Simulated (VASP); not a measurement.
# Se (P6/mmm) in VASP: further runs

The runs below take Se through single point, relaxation of cell and atoms, with LDA.

Everything below comes from runs of VASP 6.6.1. Logs are shortened: lines on timing, memory, paths and dates and some standing lists are left out, and cuts for length are marked.

## 1. The cell of the first run

It takes space group P6/mmm (No. 191, hexagonal). Conventional cell: a = 4.833 Å, b = 4.833 Å, c = 3.225 Å, α = 90.00°, β = 90.00°, γ = 120.00°. Se (site symmetry 6/mmm) has 14 Se at 3.22 Å within 4.2 Å. Se (site symmetry -6m2) has 11 Se at 2.79 to 3.22 Å within 3.7 Å.

This isn't the form of Se at room conditions, which is trigonal, of chains.

## 2. Single point, LDA (21.74 Å³/atom)

The input, INCAR:

```
SYSTEM = Se
ALGO = Normal ; EDIFF = 1E-6
ENCUT = 520 ; GGA = CA
ISIF = 2 ; ISMEAR = -1
LASPH = .True. ; LCHARG = .True.
LELF = .True. ; LREAL = .False.
LVHAR = .True. ; LWAVE = .False.
NBANDS = 16 ; NELM = 100
PREC = Accurate ; SIGMA = 0.1
```

The input, KPOINTS:

```
k-points
0
Gamma
  9 9 11
  0 0 0
```

The input, POSCAR:

```
Se
1.0
    4.8330431350      0.0000000000      0.0000000000
   -2.4165215675      4.1855381325      0.0000000000
    0.0000000000      0.0000000000      3.2247192191
Se
3
Direct
    1.0000000000      0.0000000000      0.0000000000
    0.3333333333      0.6666666667      0.5000000000
    0.6666666667      0.3333333333      0.5000000000
```

Potentials or basis: VASP PAW LDA potentials, release 64 (Se).

The run is started by

```sh
> cat potpaw_LDA.64/Se/POTCAR > POTCAR
> mpirun -np 1 vasp_std > vasp.out
```

OUTCAR:

```text
SYSTEM = Se
   EDIFF = 1E-6
   ENCUT = 520
   GGA = CA
   ISIF = 2
   ISMEAR = -1
   LASPH = .True.
   LREAL = .False.
   NELM = 100
   PREC = Accurate

 ion  position               nearest neighbor table
   1  0.000  0.000  0.000-
   2  0.333  0.667  0.500-   3 2.79   3 2.79   3 2.79
   3  0.667  0.333  0.500-   2 2.79   2 2.79   2 2.79

  LATTYP: Found a hexagonal cell.
 ALAT       =     4.8330431350
 C/A-ratio  =     0.6672233475

  Lattice vectors:

 A1 = (   4.8330431350,   0.0000000000,   0.0000000000)
 A2 = (  -2.4165215675,   4.1855381325,   0.0000000000)
 A3 = (   0.0000000000,   0.0000000000,   3.2247192191)

Analysis of symmetry for initial positions (statically):
=====================================================================
 Subroutine PRICEL returns:
 Original cell was already a primitive cell.

 Routine SETGRP: Setting up the symmetry group for a
 hexagonal supercell.

 Subroutine GETGRP returns: Found 24 space group operations
 (whereof 24 operations were pure point group operations)
 out of a pool of 24 trial point group operations.

The static configuration has the point symmetry D_6h.

Analysis of symmetry for dynamics (positions and initial velocities):
=====================================================================
 Subroutine PRICEL returns:
 Original cell was already a primitive cell.

 Routine SETGRP: Setting up the symmetry group for a
 hexagonal supercell.

 Subroutine GETGRP returns: Found 24 space group operations
 (whereof 24 operations were pure point group operations)
 out of a pool of 24 trial point group operations.

The dynamic configuration has the point symmetry D_6h.

 Subroutine INISYM returns: Found 24 space group operations
 (whereof 24 operations are pure point group operations),
 and found     1 'primitive' translations

----------------------------------------------------------------------------------------

                                     Primitive cell

  volume of cell :      65.2325

  direct lattice vectors                    reciprocal lattice vectors
     4.833043135  0.000000000  0.000000000     0.206908975  0.119458952  0.000000000
    -2.416521567  4.185538132  0.000000000     0.000000000  0.238917905  0.000000000
     0.000000000  0.000000000  3.224719219     0.000000000  0.000000000  0.310104518

  length of vectors
     4.833043135  4.833043135  3.224719219     0.238917905  0.238917905  0.310104518
[... 82 lines left out ...]
   NELM   =    100;   NELMIN=  2; NELMDL= -5     # of ELM steps
   EDIFF  = 0.1E-05   stopping-criterion for ELM
   LREAL  =      F    real-space projection
   EDIFFG = 0.1E-04   stopping-criterion for IOM
   NSW    =      0    number of steps for IOM
   IBRION =     -1    ionic relax: 0-MD 1-quasi-New 2-CG
   NFREE  =      0    steps in history (QN), initial steepest desc. (CG)
   ISIF   =      2    stress and relaxation
   ISYM   =      2    0-nonsym 1-usesym 2-fastsym
   POTIM  = 0.5000    time-step for ionic-motion
   TEBEG  =    0.0;   TEEND  =   0.0 temperature during run
   PSTRESS=    0.0 pullay stress
   NELECT =      18.0000    total number of electrons
   NUPDOWN=      -1.0000    fix difference up-down
   EMIN   =  10.00;   EMAX   =-10.00  energy-range for DOS
   EFERMI =   0.00;   METHOD = LEGACY
   ISMEAR =    -1;   SIGMA  =   0.10  broadening in eV -4-tet -1-fermi 0-gaus
   EFERMI_NEDOS =   21; number of points for ismear=-14 and -15
   IALGO  =     38    algorithm
   IMIX   =      4    mixing-type and parameters
     AMIX     =   0.40;   BMIX     =  1.00
     AMIX_MAG =   1.60;   BMIX_MAG =  1.00
  volume/ion in A,a.u.               =      21.74       146.74
  Fermi-wavevector in a.u.,A,eV,Ry     =   1.065805  2.014079 15.455403  1.135940
  Thomas-Fermi vector in A             =   2.201369
   LORBIT       =      0    0 simple, 1 ext, 2 COOP (PROOUT), +10 PAW based schemes
   GGA     = CA    functional components
   LHFCALC =     F    Hartree Fock is set to
   AEXX    =    0.0000 exact exchange contribution
   IVDW    =     0    specifies the selected vdW correction
   LEPSILON=     F    determine dielectric tensor
   LRPA    =     F    only Hartree local field effects (RPA)
 non-spin polarized calculation
  energy-cutoff  :      520.00
  volume of cell :       65.23
 maximum number of plane-waves:      1776
 NGX is ok and might be reduce to    36

 number of electron      17.9999995 magnetization

 Free energy of the ion-electron system (eV)
  ---------------------------------------------------
  ext. energy  EPLUGINS =         0.00000000
  ---------------------------------------------------
  free energy    TOTEN  =       -10.88733492 eV

  energy without entropy =      -10.81291577  energy(sigma->0) =      -10.85012535

 E-fermi :   4.7611     XC(G=0): -10.4613

 val. band max:        4.7451961274   @ k =   0.4444   0.1111   0.1818
 cond. band min:       4.7915515140   @ k =   0.1111  -0.0000   0.1818
 fundamental gap:      0.0463553866
 Fermi energy:         4.7610739321

 k-point     1 :       0.0000    0.0000    0.0000
  band No.  band energies     occupation
      1     -10.9459      2.00000
      2      -7.0190      2.00000
      3      -6.7593      2.00000
      4       0.0151      2.00000
      5       0.0151      2.00000
      6       0.8378      2.00000
[... 433 lines left out ...]
      3      -8.3820      2.00000
      4       0.1220      2.00000
      5       1.2574      2.00000
      6       1.2574      2.00000
[... 8 lines left out ...]
     15      13.2240      0.00000
     16      14.4680      0.00000

 [... further k-points ...]

------------------------ aborting loop because EDIFF is reached ----------------------------------------

  FORCE on cell =-STRESS in cart. coord.  units (eV):
  Direction    XX          YY          ZZ          XY          YZ          ZX
  --------------------------------------------------------------------------------------
  -------------------------------------------------------------------------------------
  Total       -3.4598627     -3.4598627     -2.2508642      0.0000000      0.0000000      0.0000000
  in kB      -84.9778163    -84.9778163    -55.2835603      0.0000000      0.0000000      0.0000000
  external PRESSURE =     -75.0797310 kB  Pullay stress =       0.0000000 kB

 VOLUME and BASIS-vectors are now :
 -----------------------------------------------------------------------------
  energy-cutoff  :      520.00
  volume of cell :       65.23
      direct lattice vectors                 reciprocal lattice vectors
     4.833043135  0.000000000  0.000000000     0.206908975  0.119458952  0.000000000
    -2.416521567  4.185538132  0.000000000     0.000000000  0.238917905  0.000000000
     0.000000000  0.000000000  3.224719219     0.000000000  0.000000000  0.310104518

 POSITION                                       TOTAL-FORCE (eV/Angst)
 -----------------------------------------------------------------------------------
      0.00000      0.00000      0.00000         0.000000      0.000000      0.000000
     -0.00000      2.79036      1.61236        -0.000000      0.000000     -0.000000
      2.41652      1.39518      1.61236         0.000000     -0.000000      0.000000
 -----------------------------------------------------------------------------------
    total drift:                                0.000000      0.000000     -0.000000

  FREE ENERGIE OF THE ION-ELECTRON SYSTEM (eV)
  ---------------------------------------------------
  free  energy   TOTEN  =       -10.8873349236 eV

  energy  without entropy=      -10.8129157678  energy(sigma->0) =      -10.85012535
```

stdout:

```text
POSCAR found type information on POSCAR Se
 POSCAR found :  1 types and       3 ions
 scaLAPACK will be used
 LDA part: xc-table for (Slater(with rela. corr.)+CA(PZ))
 , standard interpolation
 POSCAR, INCAR and KPOINTS ok, starting setup
 FFT: planning ... GRIDC
 FFT: planning ... GRID_SOFT
 FFT: planning ... GRID
 WAVECAR not read
 entering main loop
```

Run time: 35 s. Hardware: 1 thread of AMD EPYC 9R45 (Zen 5), shared host; peak memory 0.16 GiB.

What came out:

* Free energy: -10.8873 eV
* Pressure: -7.5 GPa
* Band gap on the k mesh: zero (bands 9 and 10 overlap by 3.63 eV)

Stress tensor (GPa, compression positive):
```
-8.50  0.00  0.00
 0.00 -8.50  0.00
 0.00  0.00 -5.53
```

Caveat: the cell stands under tension.

[end of part 1 of 2]

The gap in the log of VASP goes by the Fermi energy; the results here count the filled bands.